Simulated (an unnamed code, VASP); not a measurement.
Two plane-wave programs on Pb

The input INCAR:

```
ALGO = Fast ; EDIFF = 1E-6
ENCUT = 520 ; GGA = PS
ISIF = 2 ; ISMEAR = 0
LASPH = T ; LCHARG = T
LELF = T ; LREAL = F
LVHAR = T ; LWAVE = F
NBANDS = 13 ; NELM = 60
PREC = Accurate ; SIGMA = 0.15
```

KPOINTS

```
k-points
0
Gamma
  18 18 18
```

File POSCAR:

```
Pb
1.0
   -2.2853500315      2.2853500315      1.4854775205
    2.2853500315     -2.2853500315      1.4854775205
    2.2853500315      2.2853500315     -1.4854775205
Pb
1
Direct
    0.0000000000      0.0000000000      0.0000000000
```

Input for the unnamed code:

```yaml
crystal:
  lattice:
    - [-2.2853500315, 2.2853500315, 1.4854775205]
    - [2.2853500315, -2.2853500315, 1.4854775205]
    - [2.2853500315, 2.2853500315, -1.4854775205]
  atoms:
    - { symbol: Pb, position: [0.0, 0.0, 0.0] }
basis:
  ecutwfc: 420
kpoints:
  mp_grid: { grid: [18, 18, 18] }
hamiltonian:
  xc: pbesol
scf:
  occupations: { method: gaussian, width: 0.15 }
output:
  forces: true
  stress: true
  eigenvalues: true
```

Alike in both runs: task single point; functional PBEsol; k mesh 18 × 18 × 18; occupations gaussian, width 0.15 eV; no spin polarisation.

|  | VASP | unnamed code |
| --- | --- | --- |
| version | VASP 6.6.1 | unnamed code |
| potentials or method | VASP PAW PBE potentials, release 64 (Pb_d) | scalar-relativistic, plane waves, PAW |
| plane-wave cutoff (eV) | 520 | 420 |
| valence electrons in the cell | 14 | 14 |

|  | VASP | unnamed code | unnamed code less VASP |
| --- | --- | --- | --- |
| gap on the k mesh at the Fermi level (eV) | none | none | - |
| pressure (GPa) | 2.4 | 2.5 | +0.09 |
| traceless stress, the component that is largest in VASP (GPa) | 9.39 | 9.41 | +0.017 |

VASP's potentials were made for PBE, not for PBEsol. A gap of «none» marks a metal or a gap that the smearing closes. With one functional, cell and mesh, what is left measures potentials, basis and numerics.

Spin-orbit coupling is off throughout.
